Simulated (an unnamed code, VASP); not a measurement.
**Cd2S: VASP beside the unnamed code**

The input INCAR:

```
SYSTEM = Cd2S
  PREC = Accurate
  ENCUT = 600
  EDIFF = 1E-6
  ISMEAR = 0
  SIGMA = 0.1
  LREAL = .FALSE.
  LASPH = .TRUE.
  NELM = 100
  ALGO = Normal
  ISIF = 3
  LWAVE = .FALSE.
  LCHARG = .FALSE.
  GGA = PE
  IBRION = 2
  NSW = 100
  EDIFFG = -0.01
```

The input KPOINTS:

```
Automatic mesh
0
G
  8 8 4
  0 0 0
```

The input POSCAR:

```
Cd2S
1.0
    4.1416774401      0.0000000000      0.0000000000
    0.0000000000      4.1416774401      0.0000000000
    0.0000000000      0.0000000000      9.0167469674
Cd S
4 2
Direct
    0.5000000000      0.5000000000      0.3452657860
    0.5000000000      0.5000000000      0.6547342140
    0.0000000000      0.0000000000      0.0000000000
    0.0000000000      0.0000000000      0.5000000000
    0.0000000000      0.5000000000      0.1684525747
    0.5000000000      0.0000000000      0.8315474253
```

Input for the unnamed code:

```yaml
crystal:
  lattice:
    - [4.1416774401, 0.0, 0.0]
    - [0.0, 4.1416774401, 0.0]
    - [0.0, 0.0, 9.0167469674]
  atoms:
    - { symbol: Cd, position: [0.5, 0.5, 0.345265786] }
    - { symbol: Cd, position: [0.5, 0.5, 0.654734214] }
    - { symbol: Cd, position: [0.0, 0.0, 0.0] }
    - { symbol: Cd, position: [0.0, 0.0, 0.5] }
    - { symbol: S, position: [0.0, 0.5, 0.1684525747] }
    - { symbol: S, position: [0.5, 0.0, 0.8315474253] }
basis:
  ecutwfc: 420
kpoints:
  mp_grid: { grid: [8, 8, 4] }
hamiltonian:
  xc: pbe
scf:
  occupations: { method: gaussian, width: 0.1 }
output:
  forces: true
  stress: true
  eigenvalues: true
relax:
  adjacent_minimum: "off"
  f_tol: 0.01
  max_steps: 80
  cell: { stress_tol: 0.05 }
```

Alike in both runs: task relaxation of cell and atoms; functional PBE; k mesh 8 × 8 × 4; occupations gaussian, width 0.1 eV; no spin polarisation.

```csv
,VASP,unnamed code
version,VASP 6.6.1,unnamed code
potentials or method,"VASP PAW PBE potentials, release 64 (Cd, S)","scalar-relativistic, plane waves, PAW"
plane-wave cutoff (eV),600,420
valence electrons in the cell,60,92
```

The unnamed code gave:

* gap on the k mesh at the Fermi level, each at its own relaxed structure (eV): none
* relaxed volume (Å³/atom): 25.61
* relaxed length of the cell vector where the two differ most in proportion (Å): 9.125

Estimate VASP's values.

gap on the k mesh at the Fermi level, each at its own relaxed structure (eV): none; relaxed volume (Å³/atom): 25.73; relaxed length of the cell vector where the two differ most in proportion (Å): 9.147.

A gap of «none» marks a metal or a gap that the smearing closes. VASP's potentials hold 60 valence electrons a cell and the unnamed code's 92, so a difference there can come from the potentials and not from the codes.

How long it took:

- unnamed code: 80 s of wall time on 1 thread of an Intel Xeon 6975P-C (Granite Rapids), started by `dft run input.yaml --threads 1 --pin off --max-ram 2560MiB --backend cpu --events-out ev --progress --plain --runs-dir out`.

Each run was timed once on a host shared with other jobs, which can slow it. The unnamed code's time covers its whole relaxation, of 5 steps. The unnamed code was a development build. These times show the scale of the cost.
